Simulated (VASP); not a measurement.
Ta5Si:

```
Ta Si
1.0
     3.20000    0.00000    0.00000
     0.00000    3.20000    0.00000
     0.00000    0.00000    9.50000
Ta Si
5 1
Direct
  0.50000 0.50000 0.16670
  0.00000 0.00000 0.33330
  0.50000 0.50000 0.83330
  0.00000 0.00000 0.66670
  0.50000 0.50000 0.50000
  0.00000 0.00000 0.00000
```

* Program: VASP 6.6.1
* Task: relaxation of cell and atoms
* Functional: PBE
* Potentials or basis: VASP PAW PBE potentials, release 64 (Ta_pv, Si)
* Cutoff: 600 eV
* k mesh: 5 × 5 × 2
* Occupations: gaussian, width 0.2 eV
* Spin: no spin polarisation

At the start: pressure 17.7 GPa; volume 16.21 Å³/atom.

Where does the relaxation end?

Over 10 steps the energy falls by 175.5 meV/atom and the volume is 17.44 Å³/atom (+7.6 %); space group P4/mmm (No. 123, to 0.1 Å) before and after.

Step by step:
| step | energy change (eV) | largest force (eV/Å) | pressure (GPa) | volume (Å³) |
| --- | --- | --- | --- | --- |
| 1 | 0.0000 | 1.9195 | 17.70 | 97.28 |
| 2 | 0.7881 | 0.6345 | -24.34 | 124.55 |
| 3 | -0.6608 | 0.9632 | -4.39 | 107.46 |
| 4 | -0.6623 | 0.9959 | -3.60 | 106.99 |
| 5 | -0.9924 | 0.6209 | -1.18 | 105.33 |
| 6 | -1.0113 | 0.5274 | -0.27 | 104.83 |
| 7 | -1.0473 | 0.1507 | 0.61 | 104.28 |
| 8 | -1.0506 | 0.0856 | 1.02 | 104.05 |
| 9 | -1.0463 | 0.0448 | -1.97 | 105.63 |
| 10 | -1.0529 | 0.0439 | -0.11 | 104.63 |

Final structure:
```
CELL_PARAMETERS angstrom
3.37510 0.00000 0.00000
0.00000 3.37510 0.00000
0.00000 0.00000 9.18530
ATOMIC_POSITIONS crystal
Ta 0.50000 0.50000 0.15219
Ta 0.00000 0.00000 0.32086
Ta 0.50000 0.50000 0.84781
Ta 0.00000 0.00000 0.67914
Ta 0.50000 0.50000 0.50000
Si 0.00000 0.00000 0.00000
```

Caveat: the k points lie up to 0.37 Å⁻¹ apart in the final cell, too coarse for converged energies and pressures of a metal; the relaxation stopped at a loose force limit of 0.08 eV/Å, so its end isn't a converged minimum.

Run time: the PBE cell relaxation behind this (6 atoms in its input) took 3.6 min (wall time) on one MPI rank of Intel Xeon 6975P-C (Granite Rapids). The command was `mpirun -np 1 vasp_std > vasp.out`. The host was shared, so the time is rough.
